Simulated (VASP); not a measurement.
Crystal: Ge.

```
CELL_PARAMETERS angstrom
-1.68099 1.68099 1.68099
1.68099 -1.68099 1.68099
1.68099 1.68099 -1.68099
ATOMIC_POSITIONS crystal
Ge 0.00000 0.00000 0.00000
```

This isn't the form of Ge at room conditions, which is diamond.

| Quantity | Value |
| --- | --- |
| Program | VASP 6.6.1 |
| Task | relaxation of cell and atoms |
| Functional | PBEsol |
| Potentials or basis | VASP PAW PBE potentials, release 64 (Ge_d) |
| Cutoff | 500 eV |
| k mesh | 19 × 19 × 19 |
| Occupations | fermi-dirac, width 0.08 eV |
| Spin | no spin polarisation |

At the start: pressure -2.7 GPa; volume 19.00 Å³/atom.

Question: How do energy, volume and symmetry change on relaxing?

Answer: Over 4 steps the energy falls by 6.4 meV/atom and the volume is 18.28 Å³/atom (-3.8 %); space group Im-3m (No. 229, to 0.1 Å) before and after.

The path:
```tsv
step	energy change (eV)	largest force (eV/Å)	pressure (GPa)	volume (Å³)
1	0.0000	0.0000	-2.71	19.00
2	-0.0062	0.0000	0.50	18.13
3	-0.0064	0.0000	0.07	18.26
4	-0.0064	0.0000	-0.01	18.28
```

Final structure:
```
Ge
1.0
    -1.65935    1.65935    1.65935
     1.65935   -1.65935    1.65935
     1.65935    1.65935   -1.65935
Ge
1
Direct
  0.00000 0.00000 0.00000
```

Caveat: the PAW data sets were made with another functional, which shifts forces and pressure a little.

Time and hardware: the PBEsol cell relaxation behind this took 1.7 min on one MPI rank of AMD EPYC (Zen 3). Command: `mpirun -np 1 vasp_std > vasp.out`. The host was shared with other jobs, which can slow a run.
